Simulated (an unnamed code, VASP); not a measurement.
## AgCl: VASP beside the unnamed code

The input POSCAR:

```
AgCl
1.0
    0.0000000000      3.1204591353      2.9932461729
    3.1204591353      0.0000000000      2.9932461729
    3.1204591353      3.1204591353      0.0000000000
Ag Cl
1 1
Direct
    0.0000000000      0.0000000000      0.0000000000
    0.2500000000      0.2500000000      0.2500000000
```

File INCAR.step1:

```
SYSTEM = AgCl
ALGO = Normal
EDIFF = 1E-5
ENCUT = 400
GGA = PE
GGA_COMPAT = .FALSE.
ISIF = 2
ISMEAR = 0
LASPH = .TRUE.
LCHARG = .FALSE.
LREAL = .FALSE.
LWAVE = .TRUE.
NBANDS = 16
NELM = 120
PREC = Accurate
SIGMA = 0.01
```

INCAR.step2

```
SYSTEM = AgCl
ALGO = Normal
EDIFF = 1E-6
ENCUT = 400
GGA = PE
GGA_COMPAT = .FALSE.
HFSCREEN = 0.2079
ISIF = 2
ISMEAR = 0
ISTART = 1
LASPH = .TRUE.
LCHARG = .FALSE.
LHFCALC = .TRUE.
LREAL = .FALSE.
LWAVE = .FALSE.
NBANDS = 16
NELM = 120
PREC = Accurate
PRECFOCK = Normal
SIGMA = 0.01
```

KPOINTS

```
k-points
0
G
  6 6 6
  0 0 0
```

Input for the unnamed code:

```yaml
crystal:
  lattice:
    - [0.0, 3.1204591353, 2.9932461729]
    - [3.1204591353, 0.0, 2.9932461729]
    - [3.1204591353, 3.1204591353, 0.0]
  atoms:
    - { symbol: Ag, position: [0.0, 0.0, 0.0] }
    - { symbol: Cl, position: [0.25, 0.25, 0.25] }
kpoints:
  mp_grid: { grid: [6, 6, 6] }
  band_path:
    path:
      - [0.0, 0.0, 0.0]
      - [-0.5, -0.5, 0.0]
      - [-0.375, -0.375, 0.25]
      - [-0.375, 0.0, 0.375]
      - [0.0, 0.0, 0.5]
      - [-0.5, -0.25, 0.25]
    npoints: 1
hamiltonian:
  xc: hse06
scf:
  occupations: { method: fixed }
  n_extra_bands: 4
output:
  forces: true
  stress: true
  eigenvalues: true
  write_density: true
  write_potential: true
  elf: true
  volumetric_format: npy
```

Change from the starting cell: biaxial_xy strain +4.2%.

Alike in both runs: task single point; functional HSE06; k mesh 6 × 6 × 6; no spin polarisation.

|  | VASP | unnamed code |
| --- | --- | --- |
| version | VASP 6.6.1 | unnamed code |
| potentials or method | VASP PAW PBE potentials, release 64 (Ag, Cl) | plane waves, PAW |
| plane-wave cutoff (eV) | 400 | 420 |
| occupations | gaussian, width 0.01 eV | fixed |
| valence electrons in the cell | 18 | 26 |

```csv
,VASP,unnamed code,unnamed code less VASP
gap on the k mesh at the Fermi level (eV),2.78,2.80,+0.018
pressure (GPa),-1.6,-1.4,+0.30
"traceless stress, the component that is largest in VASP (GPa)",0.16,0.15,-0.005
```

VASP's potentials hold 18 valence electrons a cell and the unnamed code's 26, so a difference there can come from the potentials and not from the codes. The unnamed code's warnings: stress exchange threshold loose, stress scf threshold loose.

Run times:

|  | VASP | unnamed code |
| --- | --- | --- |
| wall time | not given | 63 s |
| run on | 1 core | 4 threads |
| processor | Intel Xeon Platinum 8488C (Sapphire Rapids) | Arm Neoverse N1 |
| launch command | `mpirun -np 1 vasp_std > vasp.out` | `dft run input.yaml --threads 4 --pin off --max-ram 3686MiB --backend cpu --events-out ev --progress --plain --runs-dir out` |

Each time is that of a single run on a shared host, so it is rough. A run may also have computed things that aren't shown. The unnamed code was a development build. These times show the scale of the cost.
